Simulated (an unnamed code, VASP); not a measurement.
# One calculation of Sb, two programs

```xyz
1
Lattice="0.0000 2.3981 2.3981 2.3981 0.0000 2.3981 2.3981 2.3981 0.0000" Properties=species:S:1:pos:R:3 pbc="T T T"
Sb    0.0000    0.0000    0.0000
```

Alike in both runs: task relaxation of cell and atoms; functional PBE; k mesh 15 × 15 × 15; occupations fermi-dirac, width 0.05 eV; non-collinear spin, spin-orbit coupling.

```csv
,VASP,unnamed code
version,VASP 6.6.1,unnamed code
potentials or method,"VASP PAW PBE potentials, release 64 (Sb), cutoff 600 eV",all-electron LAPW
```

|  | VASP | unnamed code | unnamed code less VASP |
| --- | --- | --- | --- |
| relaxed volume (Å³/atom) | 27.52 | 27.58 | +0.064 |
| relaxed length of the cell vector where the two differ most in proportion (Å) | 3.389 | 3.391 | +0.0026 |

The unnamed code ran all-electron here, and VASP with PAW potentials.

Time and hardware:

|  | VASP | unnamed code |
| --- | --- | --- |
| wall time | not given | 48 s |
| run on | 1 core | 2 threads |
| processor | AMD EPYC 9R45 (Zen 5) | Intel Xeon Platinum 8488C (Sapphire Rapids) |
| launch command | `mpirun -np 1 vasp_ncl > vasp.out` | `dft run input.yaml --threads 2 --pin off --max-ram 5120MiB --backend cpu --events-out ev --progress --plain --runs-dir out` |

Each run was timed once on a shared host, so it is rough. The unnamed code's time covers its whole relaxation, of 2 steps. The unnamed code was a development build. These times show the scale of the cost.
